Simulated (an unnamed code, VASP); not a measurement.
**CuAg4Au7: VASP beside the unnamed code**

```
CELL_PARAMETERS angstrom
-4.21957 -4.23499 0.00198
-0.00482 4.23783 4.25556
-3.89408 3.91147 -3.92438
ATOMIC_POSITIONS crystal
Cu 0.33273 0.66665 0.66605
Ag 0.83281 0.16667 0.66615
Ag 0.33284 0.16667 0.66615
Ag 0.00296 0.50152 0.99538
Ag 0.66268 0.83175 0.33692
Au 0.49419 0.99126 0.99345
Au 0.00113 0.00052 0.00448
Au 0.66450 0.33276 0.32782
Au 0.17146 0.34208 0.33887
Au 0.49366 0.50558 0.98875
Au 0.83284 0.66660 0.66614
Au 0.17206 0.82773 0.34357
```

Alike in both runs: task relaxation of cell and atoms; functional PBE; k mesh 4 × 4 × 3; occupations gaussian, width 0.1 eV; no spin polarisation.

|  | VASP | unnamed code |
| --- | --- | --- |
| version | VASP 6.6.1 | unnamed code |
| potentials or method | VASP PAW PBE potentials, release 64 (Cu, Ag, Au) | scalar-relativistic, plane waves, PAW |
| plane-wave cutoff (eV) | 600 | 420 |
| valence electrons in the cell | 132 | 228 |

```csv
,VASP,unnamed code,unnamed code less VASP
"gap on the k mesh at the Fermi level, each at its own relaxed structure (eV)",none,none,-
relaxed volume (Å³/atom),17.51,17.55,+0.033
relaxed length of the cell vector where the two differ most in proportion (Å),6.920,6.929,+0.0091
```

A gap of «none» marks a metal or a gap that the smearing closes. VASP's potentials hold 132 valence electrons a cell and the unnamed code's 228, so a difference there can come from the potentials and not from the codes.

Neither program's run includes spin-orbit coupling.

Time and hardware:

- unnamed code: 43 s of wall time on 4 threads of an Intel Xeon 6975P-C (Granite Rapids), started by `dft run input.yaml --threads 4 --pin off --max-ram 9216MiB --backend cpu --events-out ev --progress --plain --runs-dir out`.

Each time is that of a single run on a shared host, so it is rough. The unnamed code's time covers its whole relaxation, of 4 steps. The unnamed code was a development build. These times show the scale of the cost.
